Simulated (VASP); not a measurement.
Ca:

```
Ca
1.0
    -2.24000    2.24000    2.24000
     2.24000   -2.24000    2.24000
     2.24000    2.24000   -2.24000
Ca
1
Direct
  0.00000 0.00000 0.00000
```

This isn't the form of Ca at room conditions, which is fcc.

```yaml
Program: VASP 6.6.1
Task: relaxation of cell and atoms
Functional: PBEsol
Potentials_or_basis: VASP PAW PBE potentials, release 64 (Ca_sv)
Cutoff: 500 eV
k_mesh: 15 × 15 × 15
Occupations: fermi-dirac, width 0.05 eV
Spin: no spin polarisation
```

At the start: pressure -1.5 GPa; volume 44.96 Å³/atom.

Task: Where does the relaxation end?

Result: Over 4 steps the energy falls by 23.4 meV/atom and the volume is 40.41 Å³/atom (-10.1 %); space group Im-3m (No. 229, to 0.1 Å) before and after.

The path:
| step | energy change (eV) | largest force (eV/Å) | pressure (GPa) | volume (Å³) |
| --- | --- | --- | --- | --- |
| 1 | 0.0000 | 0.0000 | -1.54 | 44.96 |
| 2 | -0.0195 | 0.0000 | -0.68 | 42.20 |
| 3 | -0.0234 | 0.0000 | -0.07 | 40.58 |
| 4 | -0.0234 | 0.0000 | 0.00 | 40.41 |

Final structure:
```
Ca
1.0
    -2.16175    2.16175    2.16175
     2.16175   -2.16175    2.16175
     2.16175    2.16175   -2.16175
Ca
1
Direct
  0.00000 0.00000 0.00000
```

Caveat: the PAW data sets were made with another functional, which shifts forces and pressure a little.

Cost: the PBEsol cell relaxation behind this took 1.7 min on one MPI rank of Intel Xeon Platinum 8259CL (Skylake/Cascade Lake). The command was `mpirun -np 1 vasp_std > vasp.out`. The host was shared with other jobs.
